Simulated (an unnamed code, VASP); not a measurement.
# Two plane-wave programs on C

```xyz
4
Lattice="1.1895 -2.1162 0.0000 1.1895 2.1162 0.0000 0.0000 0.0000 8.6260" Properties=species:S:1:pos:R:3 pbc="T T T"
C     1.1895    1.7635    6.4721
C     1.1895   -0.3527    2.1539
C     1.1895   -1.7635    2.1539
C     1.1895    0.3527    6.4721
```

Change from the starting cell: volume 10.857 Å^3 an atom, stretch along a over the lengths across it, relative to the relaxed cell 0.9736.

Alike in both runs: task single point; functional PBE; k mesh 21 × 21 × 6; occupations gaussian, width 0.15 eV; no spin polarisation.

```csv
,VASP,unnamed code
version,VASP 6.6.1,unnamed code
potentials or method,"VASP PAW PBE potentials, release 64 (C)","scalar-relativistic, plane waves, PAW"
plane-wave cutoff (eV),520,520
valence electrons in the cell,16,16
```

```tsv
	VASP	unnamed code	unnamed code less VASP
gap on the k mesh at the Fermi level (eV)	0.21	0.21	-0.001
least direct gap on the mesh (eV)	0.21	0.21	-0.001
pressure (GPa)	16.6	16.2	-0.36
traceless stress, the component that is largest in VASP (GPa)	18.72	18.48	-0.242
rms of the force components (eV/Å)	0.243	0.241	-0.0021
```

Atom by atom the forces differ by 0.002 eV/Å (rms over components). With one functional, cell and mesh, what is left measures potentials, basis and numerics.

Time and hardware:

- unnamed code: 18 s of wall time on 2 threads of an Arm Neoverse V1, started by `dft run input.yaml --threads 2 --pin off --max-ram 4096MiB --backend cpu --events-out ev --progress --plain --runs-dir out`.

Each time is that of a single run on a host shared with other jobs, which can slow it. A time includes anything else that the run computed. The unnamed code was a development build. These times show the scale of the cost.
